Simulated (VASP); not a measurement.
# MgSi (Pnma) in VASP: further runs

MgSi is run at these levels: PBEsol; tasks: single point, relaxation of cell and atoms.

Everything below comes from runs of VASP 6.6.1. Logs are shortened: lines on timing, memory, paths and dates and some standing lists are left out, and cuts for length are marked.

## (1) The cell of the first run

It takes space group Pnma (No. 62, orthorhombic). The conventional cell has a = 5.704 Å, b = 3.587 Å, c = 7.473 Å, α = 90.00°, β = 90.00°, γ = 90.00°. Within 3.2 Å of Si (site symmetry m) lie 2 Si at 2.40 Å and 6 Mg at 2.74 to 2.89 Å. Within 3.6 Å of Mg (site symmetry m) lie 6 Si at 2.74 to 2.89 Å and 6 Mg at 3.03 to 3.59 Å.

## (2) Single point, PBEsol

INCAR reads:

```
PREC = Accurate
ENCUT = 520
EDIFF = 1E-6
ISMEAR = 0
SIGMA = 0.1
LREAL = F
LASPH = T
NELM = 100
ALGO = Fast
ISIF = 2
LWAVE = F
LCHARG = T
GGA = PS
LELF = T
LVHAR = T
NBANDS = 22
```

KPOINTS reads:

```
regular mesh
0
Gamma
  6 10 6
```

POSCAR reads:

```
MgSi
1.0
    5.7038395319      0.0000000000      0.0000000000
    0.0000000000      3.5867056221      0.0000000000
    0.0000000000      0.0000000000      7.4727234623
Si Mg
4 4
Direct
    0.3701305846      0.7500000000      0.0386062575
    0.1298694154      0.2500000000      0.5386062575
    0.8701305846      0.7500000000      0.4613937425
    0.6298694154      0.2500000000      0.9613937425
    0.0201785279      0.2500000000      0.1809617213
    0.4798214721      0.7500000000      0.6809617213
    0.5201785279      0.2500000000      0.3190382787
    0.9798214721      0.7500000000      0.8190382787
```

Potentials or basis: VASP PAW PBE potentials, release 64 (Si, Mg).

Launch:

```
$ cat potpaw_PBE.64/Si/POTCAR potpaw_PBE.64/Mg/POTCAR > POTCAR
$ mpirun -np 1 vasp_std > vasp.out
```

OUTCAR:

```text
PREC = Accurate
   ENCUT = 520
   EDIFF = 1E-6
   ISMEAR = 0
   LREAL = F
   LASPH = T
   NELM = 100
   ISIF = 2
   GGA = PS

 ion  position               nearest neighbor table
   1  0.370  0.750  0.039-   4 2.40   4 2.40   6 2.74   8 2.77   5 2.89   5 2.89   7 2.89   7 2.89

   2  0.130  0.250  0.539-   3 2.40   3 2.40   5 2.74   7 2.77   6 2.89   6 2.89   8 2.89   8 2.89

   3  0.870  0.750  0.461-   2 2.40   2 2.40   8 2.74   6 2.77   7 2.89   7 2.89   5 2.89   5 2.89

   4  0.630  0.250  0.961-   1 2.40   1 2.40   7 2.74   5 2.77   8 2.89   8 2.89   6 2.89   6 2.89

   5  0.020  0.250  0.181-   2 2.74   4 2.77   1 2.89   1 2.89   3 2.89   3 2.89   7 3.03   7 3.03
                             8 3.25   8 3.25
   6  0.480  0.750  0.681-   1 2.74   3 2.77   2 2.89   2 2.89   4 2.89   4 2.89   8 3.03   8 3.03
                             7 3.25   7 3.25
   7  0.520  0.250  0.319-   4 2.74   2 2.77   3 2.89   3 2.89   1 2.89   1 2.89   5 3.03   5 3.03
                             6 3.25   6 3.25
   8  0.980  0.750  0.819-   3 2.74   1 2.77   4 2.89   4 2.89   2 2.89   2 2.89   6 3.03   6 3.03
                             5 3.25   5 3.25

  LATTYP: Found a simple orthorhombic cell.
 ALAT       =     3.5867056221
 B/A-ratio  =     1.5902725601
 C/A-ratio  =     2.0834504556

  Lattice vectors:

 A1 = (   0.0000000000,  -3.5867056221,   0.0000000000)
 A2 = (   5.7038395319,   0.0000000000,   0.0000000000)
 A3 = (   0.0000000000,   0.0000000000,   7.4727234623)

Analysis of symmetry for initial positions (statically):
=====================================================================
 Subroutine PRICEL returns:
 Original cell was already a primitive cell.

 Routine SETGRP: Setting up the symmetry group for a
 simple orthorhombic supercell.

 Subroutine GETGRP returns: Found  8 space group operations
 (whereof  2 operations were pure point group operations)
 out of a pool of  8 trial point group operations.

The static configuration has the point symmetry S_2 .
 The point group associated with its full space group is D_2h.

Analysis of symmetry for dynamics (positions and initial velocities):
=====================================================================
 Subroutine PRICEL returns:
 Original cell was already a primitive cell.

 Routine SETGRP: Setting up the symmetry group for a
 simple orthorhombic supercell.

 Subroutine GETGRP returns: Found  8 space group operations
 (whereof  2 operations were pure point group operations)
 out of a pool of  8 trial point group operations.

[... 119 lines left out ...]
   ISIF   =      2    stress and relaxation
   ISYM   =      2    0-nonsym 1-usesym 2-fastsym
   POTIM  = 0.5000    time-step for ionic-motion
   TEBEG  =    0.0;   TEEND  =   0.0 temperature during run
   PSTRESS=    0.0 pullay stress
   NELECT =      24.0000    total number of electrons
   NUPDOWN=      -1.0000    fix difference up-down
   EMIN   =  10.00;   EMAX   =-10.00  energy-range for DOS
   EFERMI =   0.00;   METHOD = LEGACY
   ISMEAR =     0;   SIGMA  =   0.10  broadening in eV -4-tet -1-fermi 0-gaus
   EFERMI_NEDOS =   21; number of points for ismear=-14 and -15
   IALGO  =     68    algorithm
   IMIX   =      4    mixing-type and parameters
     AMIX     =   0.40;   BMIX     =  1.00
     AMIX_MAG =   1.60;   BMIX_MAG =  1.00
  volume/ion in A,a.u.               =      19.11       128.96
  Fermi-wavevector in a.u.,A,eV,Ry     =   0.883143  1.668899 10.611761  0.779942
  Thomas-Fermi vector in A             =   2.003870
   LORBIT       =      0    0 simple, 1 ext, 2 COOP (PROOUT), +10 PAW based schemes
   GGA     = PS    functional components
   LHFCALC =     F    Hartree Fock is set to
   AEXX    =    0.0000 exact exchange contribution
   IVDW    =     0    specifies the selected vdW correction
   LEPSILON=     F    determine dielectric tensor
   LRPA    =     F    only Hartree local field effects (RPA)
 non-spin polarized calculation
 RMM-DIIS sequential band-by-band and
 Gauss-broadening in eV      SIGMA  =   0.10
  energy-cutoff  :      520.00
  volume of cell :      152.88
 maximum number of plane-waves:      4151
   NGX = 21   NGY = 13   NGZ = 27

 number of electron      23.9999999 magnetization

 Free energy of the ion-electron system (eV)
  ---------------------------------------------------
  ext. energy  EPLUGINS =         0.00000000
  ---------------------------------------------------
  free energy    TOTEN  =       -29.90907819 eV

  energy without entropy =      -29.89789942  energy(sigma->0) =      -29.90348881

 E-fermi :   4.9557     XC(G=0):  -9.4937

 val. band max:        4.9385256173   @ k =   0.1667   0.3000   0.3333
 cond. band min:       4.9668191091   @ k =   0.5000   0.0000   0.1667
 fundamental gap:      0.0282934918
 Fermi energy:         4.9557325943

 k-point     1 :       0.0000    0.0000    0.0000
  band No.  band energies     occupation
      1      -6.0223      2.00000
      2      -5.1303      2.00000
      3      -1.4095      2.00000
      4      -1.1031      2.00000
      5       0.5271      2.00000
      6       0.7621      2.00000
[... 589 lines left out ...]
     21       9.5933      0.00000
     22       9.5933      0.00000

 [... further k-points ...]

------------------------ aborting loop because EDIFF is reached ----------------------------------------

  FORCE on cell =-STRESS in cart. coord.  units (eV):
  Direction    XX          YY          ZZ          XY          YZ          ZX
  --------------------------------------------------------------------------------------
  -------------------------------------------------------------------------------------
  Total       -0.0158400      0.0323680     -0.0663219      0.0000000      0.0000000      0.0000000
  in kB       -0.1660057      0.3392224     -0.6950650      0.0000000      0.0000000      0.0000000
  external PRESSURE =      -0.1739494 kB  Pullay stress =       0.0000000 kB

 VOLUME and BASIS-vectors are now :
 -----------------------------------------------------------------------------
  energy-cutoff  :      520.00
  volume of cell :      152.88
      direct lattice vectors                 reciprocal lattice vectors
     5.703839532  0.000000000  0.000000000     0.175320500  0.000000000  0.000000000
     0.000000000  3.586705622  0.000000000     0.000000000  0.278807381  0.000000000
     0.000000000  0.000000000  7.472723462     0.000000000  0.000000000  0.133820020

 POSITION                                       TOTAL-FORCE (eV/Angst)
 -----------------------------------------------------------------------------------
      2.11117      2.69003      0.28849        -0.007603      0.000000      0.009413
      0.74075      0.89668      4.02486         0.007603      0.000000      0.009413
      4.96309      2.69003      3.44787        -0.007603     -0.000000     -0.009413
      3.59267      0.89668      7.18423         0.007603      0.000000     -0.009413
      0.11510      0.89668      1.35228         0.001969      0.000000      0.000007
      2.73682      2.69003      5.08864        -0.001969     -0.000000      0.000007
      2.96701      0.89668      2.38408         0.001969      0.000000     -0.000007
      5.58874      2.69003      6.12045        -0.001969      0.000000     -0.000007
 -----------------------------------------------------------------------------------
    total drift:                                0.000000     -0.000000     -0.000000

  FREE ENERGIE OF THE ION-ELECTRON SYSTEM (eV)
  ---------------------------------------------------
  free  energy   TOTEN  =       -29.9090781888 eV

  energy  without entropy=      -29.8978994222  energy(sigma->0) =      -29.90348881
```

stdout:

```text
POSCAR found type information on POSCAR SiMg
 POSCAR found :  2 types and       8 ions
 scaLAPACK will be used
 -----------------------------------------------------------------------------
|                                                                             |
|                                                                             |
|     You enforced a specific xc type in the INCAR file but a different       |
|     I HOPE YOU KNOW WHAT YOU ARE DOING!                                     |
|                                                                             |
 -----------------------------------------------------------------------------

 LDA part: xc-table for (Slater+PW92), standard interpolation
 POSCAR, INCAR and KPOINTS ok, starting setup
 FFT: planning ... GRIDC
 FFT: planning ... GRID_SOFT
 FFT: planning ... GRID
 WAVECAR not read
 entering main loop
```

Wall time 6.6 min (1 thread of Oxide Virtual Turin-like, shared host); peak memory 0.39 GiB.

What came out:

```yaml
Free_energy: -29.9091 eV
Pressure: 0.0 GPa
Largest_force: 0.012 eV/Å
Band_gap_on_the_k_mesh: zero (bands 12 and 13 overlap by 1.71 eV)
```

Forces on the atoms (eV/Å):
```
Si  -0.008  0.000  0.009
Si   0.008  0.000  0.009
Si  -0.008  0.000 -0.009
Si   0.008  0.000 -0.009
Mg   0.002  0.000  0.000
Mg  -0.002  0.000  0.000
Mg   0.002  0.000  0.000
Mg  -0.002  0.000  0.000
```

Stress tensor (GPa, compression positive):
```
-0.02  0.00  0.00
 0.00  0.03  0.00
 0.00  0.00 -0.07
```

Levels at points of the mesh, in eV from the Fermi level:
| k point | band 8 | band 9 | band 10 | band 11 | band 12 | band 13 | band 14 | band 15 | band 16 | band 17 |
| --- | --- | --- | --- | --- | --- | --- | --- | --- | --- | --- |
| (0.00, 0.00, 0.00) | -2.73 | -1.82 | -1.06 | -0.56 | 0.86 | 1.74 | 1.80 | 2.90 | 3.18 | 3.90 |
| (0.50, 0.00, 0.00) | -0.90 | -0.73 | -0.73 | 0.44 | 0.44 | 1.21 | 1.21 | 2.32 | 2.32 | 2.91 |
| (0.00, 0.50, 0.00) | -3.26 | -1.85 | -1.85 | -1.16 | -1.16 | -0.41 | -0.41 | -0.27 | -0.27 | 1.69 |
| (0.50, 0.50, 0.00) | -3.92 | -2.33 | -2.33 | -2.33 | -2.33 | 2.12 | 2.12 | 2.12 | 2.12 | 3.73 |
| (0.00, 0.00, 0.50) | -2.96 | -0.83 | -0.83 | -0.38 | -0.38 | 1.23 | 1.23 | 2.26 | 2.26 | 4.03 |
| (0.50, 0.00, 0.50) | -2.27 | -0.72 | -0.72 | -0.30 | -0.30 | 1.21 | 1.21 | 2.65 | 2.65 | 3.11 |
| (0.00, 0.50, 0.50) | -2.99 | -2.35 | -2.35 | -2.03 | -2.03 | -0.04 | -0.04 | 0.50 | 0.50 | 2.48 |
| (0.50, 0.50, 0.50) | -4.34 | -1.21 | -1.21 | -1.21 | -1.21 | 0.85 | 0.85 | 0.85 | 0.85 | 3.30 |

Caveat: the PAW data sets were made with another functional, which shifts forces and pressure a little.

## (3) Relaxation of cell and atoms, PBEsol

INCAR reads:

```
SYSTEM = MgSi
PREC     = Accurate       ! precision mode
ENCUT    = 600            ! plane-wave cutoff, eV
EDIFF    = 1E-6           ! SCF threshold, eV
ISMEAR   = 0              ! smearing method
SIGMA    = 0.1            ! smearing width, eV
LREAL    = .False.        ! projectors in reciprocal space
LASPH    = .True.         ! aspherical terms in the spheres
NELM     = 80             ! most SCF steps
ALGO     = Fast           ! electronic algorithm
ISIF     = 3              ! what is computed and relaxed
LWAVE    = .False.        ! write WAVECAR
LCHARG   = .False.        ! write CHGCAR
GGA      = PS             ! functional
IBRION   = 2              ! ionic algorithm
NSW      = 80             ! ionic steps
EDIFFG   = -0.01          ! ionic threshold
```

KPOINTS reads:

```
Automatic mesh
0
Gamma
  6 10 6
  0 0 0
```

POSCAR reads:

```
MgSi
1.0
    5.7075294676      0.0000000000      0.0000000000
    0.0000000000      3.5886532436      0.0000000000
    0.0000000000      0.0000000000      7.4635626027
Si Mg
4 4
Direct
    0.3703272167      0.7500000000      0.0383608823
    0.1296727833      0.2500000000      0.5383608823
    0.8703272167      0.7500000000      0.4616391177
    0.6296727833      0.2500000000      0.9616391177
    0.0194377259      0.2500000000      0.1806077658
    0.4805622741      0.7500000000      0.6806077658
    0.5194377259      0.2500000000      0.3193922342
    0.9805622741      0.7500000000      0.8193922342
```

Potentials or basis: VASP PAW PBE potentials, release 64 (Si, Mg).

Launch:

```
$ cat potpaw_PBE.64/Si/POTCAR potpaw_PBE.64/Mg/POTCAR > POTCAR
$ mpirun -np 1 vasp_std > vasp.out
```

It took 13 min on 1 thread of Oxide Virtual Turin-like, shared host; peak memory 0.45 GiB.

The run converged. Its results:

```yaml
Free_energy: -29.9095 eV
Relaxed_volume: 19.09 Å³/atom
Relaxed_cell: a = 5.703 Å, b = 3.587 Å, c = 7.467 Å, α = 90.00°, β = 90.00°, γ = 90.00°
Space_group_after_relaxing_to_0.1_Å: Pnma (No. 62)
Energy_gained_by_relaxing: 0.1 meV/atom
Ionic_steps: 4
Pressure_after_relaxing: 0.0 GPa
Largest_force_after_relaxing: 0.008 eV/Å
Band_gap_on_the_k_mesh: zero (bands 12 and 13 overlap by 1.71 eV)
```

Forces on the atoms (eV/Å):
```
Si   0.008  0.000  0.002
Si  -0.008  0.000  0.002
Si   0.008  0.000 -0.002
Si  -0.008  0.000 -0.002
Mg   0.006  0.000  0.004
Mg  -0.006  0.000  0.004
Mg   0.006  0.000 -0.004
Mg  -0.006  0.000 -0.004
```

The path:
| step | energy change (eV) | largest force (eV/Å) | pressure (GPa) | volume (Å³) |
| --- | --- | --- | --- | --- |
| 1 | 0.0000 | 0.0337 | 0.01 | 152.87 |
| 2 | -0.0002 | 0.0166 | -0.03 | 152.91 |
| 3 | -0.0003 | 0.0155 | -0.07 | 152.95 |
| 4 | -0.0004 | 0.0080 | 0.01 | 152.75 |

Final structure:
```
Si Mg
1.0
     5.70293    0.00000    0.00000
     0.00000    3.58696    0.00000
     0.00000    0.00000    7.46739
Si Mg
4 4
Direct
  0.37001 0.75000 0.03886
  0.12999 0.25000 0.53886
  0.87001 0.75000 0.46114
  0.62999 0.25000 0.96114
  0.01986 0.25000 0.18089
  0.48014 0.75000 0.68089
  0.51986 0.25000 0.31911
  0.98014 0.75000 0.81911
```

Levels at points of the mesh, in eV from the Fermi level:
```csv
k point,band 9,band 10,band 11,band 12,band 13,band 14,band 15,band 16
"(0.00, 0.00, 0.00)",-1.82,-1.06,-0.55,0.86,1.74,1.81,2.91,3.20
"(0.50, 0.00, 0.00)",-0.73,-0.73,0.45,0.45,1.21,1.21,2.33,2.33
"(0.00, 0.50, 0.00)",-1.85,-1.85,-1.16,-1.16,-0.41,-0.41,-0.26,-0.26
"(0.50, 0.50, 0.00)",-2.33,-2.33,-2.33,-2.33,2.12,2.12,2.12,2.12
"(0.00, 0.00, 0.50)",-0.82,-0.82,-0.38,-0.38,1.23,1.23,2.26,2.26
"(0.50, 0.00, 0.50)",-0.72,-0.72,-0.30,-0.30,1.21,1.21,2.65,2.65
"(0.00, 0.50, 0.50)",-2.34,-2.34,-2.03,-2.03,-0.04,-0.04,0.50,0.50
"(0.50, 0.50, 0.50)",-1.21,-1.21,-1.21,-1.21,0.85,0.85,0.85,0.85
```

Caveat: the PAW data sets were made with another functional, which shifts forces and pressure a little.

The gap in the log of VASP goes by the Fermi energy; the results here count the filled bands.